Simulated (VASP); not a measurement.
# Eu2TiH6 in VASP: single point with PBE

Aim: the single point of Eu2TiH6 with PBE.

Everything below comes from runs of VASP 6.6.1. Logs are shortened: lines on timing, memory, paths and dates and some standing lists are left out, and cuts for length are marked.

### 1 The cell of the first run

The typed cell holds 9 atoms: a = 5.453 Å, b = 5.453 Å, c = 4.061 Å, α = 90.00°, β = 90.00°, γ = 120.00°.

### 2 Single point, PBE, collinear spin, ferromagnetic start

Input file INCAR:

```
ALGO = Normal
EDIFF = 1E-6
ENCUT = 520
GGA = PE
ISIF = 2
ISMEAR = 0
ISPIN = 2
LASPH = True
LCHARG = False
LMAXMIX = 6
LORBIT = 11
LREAL = False
LWAVE = False
MAGMOM = 7.34 7.34 0.9 -0.01 -0.01 -0.01 -0.01 -0.01 -0.01
NBANDS = 40
NELECT = 53.0
NELM = 150
PREC = Accurate
SIGMA = 0.2217
```

Input file KPOINTS:

```
k-points
0
Gamma
  4 4 5
```

Input file POSCAR:

```
Eu2TiH6
1.0
    5.4534636700      0.0000000000      0.0000000000
   -2.7267323300      4.7228415100      0.0000000000
    0.0000000000      0.0000000000      4.0610896500
Eu Ti H
2 1 6
Direct
    0.3333000000      0.6667000000      0.2641000000
    0.6667000000      0.3333000000      0.7359000000
    0.0000000000      0.0000000000      0.0000000000
    0.8221000000      0.1779000000      0.2430000000
    0.8221000000      0.6442000000      0.2430000000
    0.3558000000      0.1779000000      0.2430000000
    0.1779000000      0.8221000000      0.7570000000
    0.6442000000      0.8221000000      0.7570000000
    0.1779000000      0.3558000000      0.7570000000
```

Potentials or basis: VASP PAW PBE potentials, release 64 (Eu, Ti_sv, H).

Run with:

```
cat potpaw_PBE.64/Eu/POTCAR potpaw_PBE.64/Ti_sv/POTCAR potpaw_PBE.64/H/POTCAR > POTCAR
mpirun -np 1 vasp_std > vasp.out
```

OUTCAR:

```text
EDIFF = 1E-6
   ENCUT = 520
   GGA = PE
   ISIF = 2
   ISMEAR = 0
   ISPIN = 2
   LASPH = True
   LORBIT = 11
   LREAL = False
   NELECT = 53.0
   NELM = 150
   PREC = Accurate

 ion  position               nearest neighbor table
   1  0.333  0.667  0.264-
   2  0.667  0.333  0.736-
   3  0.000  0.000  0.000-
   4  0.822  0.178  0.243-
   5  0.822  0.644  0.243-
   6  0.356  0.178  0.243-
   7  0.178  0.822  0.757-
   8  0.644  0.822  0.757-
   9  0.178  0.356  0.757-

  LATTYP: Found a hexagonal cell.
 ALAT       =     5.4534636700
 C/A-ratio  =     0.7446807929

  Lattice vectors:

 A1 = (   5.4534636700,   0.0000000000,   0.0000000000)
 A2 = (  -2.7267323300,   4.7228415100,   0.0000000000)
 A3 = (   0.0000000000,   0.0000000000,   4.0610896500)

Analysis of symmetry for initial positions (statically):
=====================================================================
 Subroutine PRICEL returns:
 Original cell was already a primitive cell.

 Routine SETGRP: Setting up the symmetry group for a
 hexagonal supercell.

 Subroutine GETGRP returns: Found  4 space group operations
 (whereof  4 operations were pure point group operations)
 out of a pool of 24 trial point group operations.

The static configuration has the point symmetry C_2h.

Analysis of symmetry for dynamics (positions and initial velocities):
=====================================================================
 Subroutine PRICEL returns:
 Original cell was already a primitive cell.

 Routine SETGRP: Setting up the symmetry group for a
 hexagonal supercell.

 Subroutine GETGRP returns: Found  4 space group operations
 (whereof  4 operations were pure point group operations)
 out of a pool of 24 trial point group operations.

The dynamic configuration has the point symmetry C_2h.

Analysis of structural, dynamic, and magnetic symmetry:
=====================================================================
 Subroutine PRICEL returns:
 Original cell was already a primitive cell.

 Routine SETGRP: Setting up the symmetry group for a
 hexagonal supercell.

 Subroutine GETGRP returns: Found  4 space group operations
 (whereof  4 operations were pure point group operations)
 out of a pool of 24 trial point group operations.

The overall configuration has the point symmetry C_2h.

 Subroutine INISYM returns: Found  4 space group operations
 (whereof  4 operations are pure point group operations),
 and found     1 'primitive' translations

----------------------------------------------------------------------------------------

                                     Primitive cell

  volume of cell :     104.5968

  direct lattice vectors                    reciprocal lattice vectors
     5.453463670  0.000000000  0.000000000     0.183369701  0.105868488  0.000000000
    -2.726732330  4.722841510  0.000000000     0.000000000  0.211736938  0.000000000
     0.000000000  0.000000000  4.061089650     0.000000000  0.000000000  0.246239331

  length of vectors
     5.453463670  5.453466891  4.061089650     0.211737063  0.211736938  0.246239331

  position of ions in fractional coordinates (direct lattice)
     0.333300000  0.666700000  0.264100000
     0.666700000  0.333300000  0.735900000
     0.000000000  0.000000000  0.000000000
     0.822100000  0.177900000  0.243000000
     0.822100000  0.644200000  0.243000000
     0.355800000  0.177900000  0.243000000
     0.177900000  0.822100000  0.757000000
     0.644200000  0.822100000  0.757000000
     0.177900000  0.355800000  0.757000000

  ion indices of the primitive-cell ions
   primitive index   ion index
                 1           1
                 2           2
                 3           3
                 4           4
                 5           5
                 6           6
                 7           7
                 8           8
                 9           9

----------------------------------------------------------------------------------------

 KPOINTS: k-points

Automatic generation of k-mesh.
 Grid dimensions read from file:
 generate k-points for:    4    4    5

 Generating k-lattice:

  Cartesian coordinates                     Fractional coordinates (reciprocal lattice)
     0.045842425  0.026467122  0.000000000     0.250000000  0.000000000  0.000000000
     0.000000000  0.052934235  0.000000000     0.000000000  0.250000000  0.000000000
     0.000000000  0.000000000  0.049247866     0.000000000  0.000000000  0.200000000

  Length of vectors
     0.052934266  0.052934235  0.049247866

  Shift w.r.t. Gamma in fractional coordinates (k-lattice)
     0.000000000  0.000000000  0.000000000

 Subroutine IBZKPT returns following result:
 ===========================================

 Found     27 irreducible k-points:

 Following reciprocal coordinates:
            Coordinates               Weight
  0.000000  0.000000  0.000000      1.000000
  0.250000  0.000000  0.000000      4.000000
 -0.250000  0.250000  0.000000      2.000000
  0.500000  0.000000  0.000000      2.000000
  0.500000  0.500000  0.000000      1.000000
  0.250000  0.250000  0.000000      2.000000
[... 16 lines left out ...]
  0.500000  0.000000  0.400000      4.000000
  0.500000  0.500000  0.400000      2.000000
 [... further k-points ...]
   k-points           NKPTS =     27   k-points in BZ     NKDIM =     27   number of bands    NBANDS=     40
   number of dos      NEDOS =    301   number of ions     NIONS =      9
   total plane-waves  NPLWV =  52920
   dimension x,y,z NGX =    42 NGY =   42 NGZ =   30
   dimension x,y,z NGXF=    84 NGYF=   84 NGZF=   60
   ions per type =               2   1   6
   NGX,Y,Z   is equivalent  to a cutoff of  12.80, 12.80, 12.28 a.u.
   NGXF,Y,Z  is equivalent  to a cutoff of  25.61, 25.61, 24.56 a.u.
 SYSTEM =  unknown system
   PREC   = accura    normal or accurate (medium, high low for compatibility)
   ISTART =      0    job   : 0-new  1-cont  2-samecut
   ICHARG =      2    charge: 1-file 2-atom 10-const
   ISPIN  =      2    spin polarized calculation?
   LNONCOLLINEAR =      F non collinear calculations
   LSORBIT =      F    spin-orbit coupling
   LASPH  =      T    aspherical Exc in radial PAW
   ENCUT  =  520.0 eV  38.22 Ry    6.18 a.u.  10.14 10.14  7.55*2*pi/ulx,y,z
   NELM   =    150;   NELMIN=  2; NELMDL= -5     # of ELM steps
   EDIFF  = 0.1E-05   stopping-criterion for ELM
   LREAL  =      F    real-space projection
   EDIFFG = 0.1E-04   stopping-criterion for IOM
   NSW    =      0    number of steps for IOM
   IBRION =     -1    ionic relax: 0-MD 1-quasi-New 2-CG
   NFREE  =      0    steps in history (QN), initial steepest desc. (CG)
   ISIF   =      2    stress and relaxation
   ISYM   =      2    0-nonsym 1-usesym 2-fastsym
   POTIM  = 0.5000    time-step for ionic-motion
   TEBEG  =    0.0;   TEEND  =   0.0 temperature during run
   PSTRESS=    0.0 pullay stress
   NELECT =      53.0000    total number of electrons
   NUPDOWN=      -1.0000    fix difference up-down
   EMIN   =  10.00;   EMAX   =-10.00  energy-range for DOS
   EFERMI =   0.00;   METHOD = LEGACY
   ISMEAR =     0;   SIGMA  =   0.22  broadening in eV -4-tet -1-fermi 0-gaus
   EFERMI_NEDOS =   21; number of points for ismear=-14 and -15
   IALGO  =     38    algorithm
   IMIX   =      4    mixing-type and parameters
     AMIX     =   0.40;   BMIX     =  1.00
     AMIX_MAG =   1.60;   BMIX_MAG =  1.00
  volume/ion in A,a.u.               =      11.62        78.43
  Fermi-wavevector in a.u.,A,eV,Ry     =   1.305151  2.466377 23.176414  1.703418
  Thomas-Fermi vector in A             =   2.436039
   LORBIT       =     11    0 simple, 1 ext, 2 COOP (PROOUT), +10 PAW based schemes
   GGA     = PE    functional components
   LHFCALC =     F    Hartree Fock is set to
   AEXX    =    0.0000 exact exchange contribution
   IVDW    =     0    specifies the selected vdW correction
   LEPSILON=     F    determine dielectric tensor
   LRPA    =     F    only Hartree local field effects (RPA)
 spin polarized calculation
 Gauss-broadening in eV      SIGMA  =   0.22
  energy-cutoff  :      520.00
  volume of cell :      104.60
 maximum number of plane-waves:      2844
 NGX is ok and might be reduce to    42

 number of electron      53.0000014 magnetization      15.7844363

 Free energy of the ion-electron system (eV)
  ---------------------------------------------------
  ext. energy  EPLUGINS =         0.00000000
  ---------------------------------------------------
  free energy    TOTEN  =       -50.96498505 eV

  energy without entropy =      -50.89432486  energy(sigma->0) =      -50.92965496

 E-fermi :   4.1470     XC(G=0): -10.2380

 val. band max:        4.1306939437   @ k =   0.5000   0.0000   0.0000
 cond. band min:       4.1978925088   @ k =   0.2500   0.2500   0.2000
 fundamental gap:      0.0671985651
 Fermi energy:         4.1469528318

 spin component 1

 k-point     1 :       0.0000    0.0000    0.0000
  band No.  band energies     occupation
      1     -53.1899      1.00000
      2     -37.7642      1.00000
      3     -37.7036      1.00000
      4     -29.5457      1.00000
      5     -29.4977      1.00000
      6     -29.4975      1.00000
[... 30 lines left out ...]
     37       5.3671      0.00000
     38       5.3675      0.00000
[... 941 lines left out ...]
     37       5.2029      0.00000
     38       5.4918      0.00000

 [... further k-points ...]

 spin component 2

 k-point     1 :       0.0000    0.0000    0.0000
  band No.  band energies     occupation
      1     -52.1657      1.00000
      2     -34.6478      1.00000
      3     -34.5707      1.00000
      4     -28.5755      1.00000
      5     -28.4332      1.00000
      6     -28.4329      1.00000
[... 30 lines left out ...]
     37       8.4278      0.00000
     38       8.4280      0.00000
[... 941 lines left out ...]
     37       8.4478      0.00000
     38       8.4577      0.00000

 [... further k-points ...]

 [bands above 38 left out]

------------------------ aborting loop because EDIFF is reached ----------------------------------------

  FORCE on cell =-STRESS in cart. coord.  units (eV):
  Direction    XX          YY          ZZ          XY          YZ          ZX
  --------------------------------------------------------------------------------------
  -------------------------------------------------------------------------------------
  Total        4.0298828      4.0295430      4.8589145     -0.0002997      0.0001770     -0.0003066
  in kB       61.7283436     61.7231391     74.4271628     -0.0045914      0.0027109     -0.0046968
  external PRESSURE =      65.9595485 kB  Pullay stress =       0.0000000 kB

 VOLUME and BASIS-vectors are now :
 -----------------------------------------------------------------------------
  energy-cutoff  :      520.00
  volume of cell :      104.60
      direct lattice vectors                 reciprocal lattice vectors
     5.453463670  0.000000000  0.000000000     0.183369701  0.105868488  0.000000000
    -2.726732330  4.722841510  0.000000000     0.000000000  0.211736938  0.000000000
     0.000000000  0.000000000  4.061089650     0.000000000  0.000000000  0.246239331

 POSITION                                       TOTAL-FORCE (eV/Angst)
 -----------------------------------------------------------------------------------
     -0.00027      3.14872      1.07253         0.000955     -0.000551      0.091291
      2.72700      1.57412      2.98856        -0.000955      0.000551     -0.091291
      0.00000      0.00000      0.00000         0.000000      0.000000     -0.000000
      3.99821      0.84019      0.98684        -0.059057      0.034097     -0.190284
      2.72673      3.04245      0.98684         0.000248     -0.068352     -0.190180
      1.45526      0.84019      0.98684         0.059319      0.033961     -0.190180
     -1.27148      3.88265      3.07424         0.059057     -0.034097      0.190284
      1.27147      3.88265      3.07424        -0.059319     -0.033961      0.190180
     -0.00000      1.68039      3.07424        -0.000248      0.068352      0.190180
 -----------------------------------------------------------------------------------
    total drift:                                0.000000      0.000000      0.000000

  FREE ENERGIE OF THE ION-ELECTRON SYSTEM (eV)
  ---------------------------------------------------
  free  energy   TOTEN  =       -50.9649850514 eV

  energy  without entropy=      -50.8943248637  energy(sigma->0) =      -50.92965496

 total charge

# of ion       s       p       d       f       tot
--------------------------------------------------
    1        2.042   5.756   0.407   6.676  14.880
    2        2.042   5.756   0.407   6.676  14.880
    3        2.164   6.117   2.077   0.000  10.357
    4        0.537   0.007   0.000   0.000   0.544
    5        0.537   0.007   0.000   0.000   0.544
    6        0.537   0.007   0.000   0.000   0.544
    7        0.537   0.007   0.000   0.000   0.544
    8        0.537   0.007   0.000   0.000   0.544
    9        0.537   0.007   0.000   0.000   0.544
--------------------------------------------------
tot          9.468  17.671   2.891  13.352  43.382

 magnetization (x)

# of ion       s       p       d       f       tot
--------------------------------------------------
    1       -0.006  -0.100   0.147   6.642   6.682
    2       -0.006  -0.100   0.147   6.642   6.682
    3        0.012   0.014   1.109   0.000   1.135
    4       -0.020   0.003   0.000   0.000  -0.017
    5       -0.020   0.003   0.000   0.000  -0.017
    6       -0.020   0.003   0.000   0.000  -0.017
    7       -0.020   0.003   0.000   0.000  -0.017
    8       -0.020   0.003   0.000   0.000  -0.017
    9       -0.020   0.003   0.000   0.000  -0.017
--------------------------------------------------
tot         -0.119  -0.170   1.403  13.283  14.396
```

It took 6.7 min on 1 thread of Intel Xeon Platinum 8488C (Sapphire Rapids), shared host; peak memory 0.39 GiB.

Results:

```yaml
Free_energy: -50.9650 eV
Largest_force: 0.202 eV/Å
Net_moment: 15.78 μB per cell
Site_moments: Eu +6.68; Ti +1.14; H -0.02 μB
Valence_electrons_inside_the_program's_atomic_spheres: Eu 14.88; Ti 10.36; H 0.54
```

Forces in eV/Å, atoms in the order of the input:
```
Eu   0.001 -0.001  0.091
Eu  -0.001  0.001 -0.091
Ti   0.000  0.000  0.000
H   -0.059  0.034 -0.190
H    0.000 -0.068 -0.190
H    0.059  0.034 -0.190
H    0.059 -0.034  0.190
H   -0.059 -0.034  0.190
H    0.000  0.068  0.190
```

Caveat: the cell carries a net charge on a neutralising background, which shifts energy and pressure; the cell is charged against a uniform background, so pressure and absolute levels hang on convention; spin-orbit coupling is left out, which moves the levels of the heavy elements; semilocal functionals describe open f shells poorly, which spoils levels, moments and volumes.
